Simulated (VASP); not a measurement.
**MnO2: single point with r2SCAN**

MnO2:

```
Mn O
1.0
     4.40000    0.00000    0.00000
     0.00000    4.40000    0.00000
     0.00000    0.00000    2.87000
Mn O
2 4
Direct
  0.00000 0.00000 0.00000
  0.50000 0.50000 0.50000
  0.30300 0.30300 0.00000
  0.19700 0.80300 0.50000
  0.69700 0.69700 0.00000
  0.80300 0.19700 0.50000
```

```json
{"Program": "VASP 6.6.1", "Task": "single point", "Functional": "r2SCAN", "Potentials or basis": "VASP PAW PBE potentials, release 64 (Mn_pv, O)", "Cutoff": "660 eV", "k mesh": "4 × 4 × 6", "Occupations": "fermi-dirac, width 0.03 eV", "Spin": "collinear spin, antiferromagnetic start", "Starting moments": "[4.5, -4.5, 0.0, 0.0, 0.0, 0.0] μB", "Dipole correction": "no", "Further INCAR settings": "ALGO = Normal; EDIFF = 1e-06; NBANDS = 38"}
```

```yaml
Pressure: -2.8 GPa
Largest_force: 0.329 eV/Å
Band_gap_on_the_k_mesh: 0.32 eV
Net_moment: 0.00 μB per cell
Site_moments: Mn +2.71, -2.71; O -0.04, +0.04 (each value once) μB
Valence_electrons_inside_the_program's_atomic_spheres: Mn 11.68; O 5.07
```

Forces in eV/Å, atoms in the order of the input:
```
Mn   0.000  0.000  0.000
Mn   0.000  0.000  0.000
O    0.233  0.233  0.000
O   -0.233  0.233  0.000
O   -0.233 -0.233  0.000
O    0.233 -0.233  0.000
```

Stress tensor (GPa, compression positive):
```
-2.54  0.00  0.00
 0.00 -2.54  0.00
 0.00  0.00 -3.41
```

Levels at points of the mesh, in eV from the valence-band top:
Spin up:
| k point | band 23 | band 24 | band 25 | band 26 | band 27 | band 28 |
| --- | --- | --- | --- | --- | --- | --- |
| (0.00, 0.00, 0.00) | -0.93 | -0.85 | -0.25 | 0.33 | 1.07 | 1.77 |
| (0.50, 0.00, 0.00) | -1.32 | -1.21 | -0.83 | 1.65 | 2.05 | 2.62 |
| (0.50, 0.50, 0.00) | -1.91 | -1.88 | 0.00 | 0.32 | 1.06 | 2.74 |
| (0.00, 0.00, 0.50) | -2.24 | -1.03 | -0.28 | 1.86 | 2.06 | 2.14 |
| (0.50, 0.00, 0.50) | -1.71 | -1.47 | -1.28 | 1.09 | 1.53 | 2.10 |
| (0.50, 0.50, 0.50) | -1.22 | -0.77 | -0.70 | 1.84 | 2.14 | 2.17 |
Spin down:
```tsv
k point	band 21	band 22	band 23	band 24	band 25	band 26	band 27	band 28	band 29	band 30
(0.00, 0.00, 0.00)	-1.97	-1.42	-0.93	-0.85	-0.25	0.33	1.07	1.77	2.74	3.67
(0.50, 0.00, 0.00)	-2.34	-1.48	-1.32	-1.21	-0.83	1.65	2.05	2.62	2.74	2.92
(0.50, 0.50, 0.00)	-2.41	-2.29	-1.91	-1.88	0.00	0.32	1.06	2.74	2.96	3.58
(0.00, 0.00, 0.50)	-2.90	-2.64	-2.24	-1.03	-0.28	1.86	2.06	2.14	2.16	2.87
(0.50, 0.00, 0.50)	-2.70	-1.79	-1.71	-1.47	-1.28	1.09	1.53	2.10	2.24	2.68
(0.50, 0.50, 0.50)	-2.28	-1.98	-1.22	-0.77	-0.70	1.84	2.14	2.17	2.32	2.53
```

Wall time 7.7 min on 1 thread of AMD EPYC 9755 128-Core Processor, on a shared host, peak memory 0.27 GiB.

Caveat: the PAW data sets were made with another functional, which shifts forces and pressure a little. A k mesh can miss the band edges.
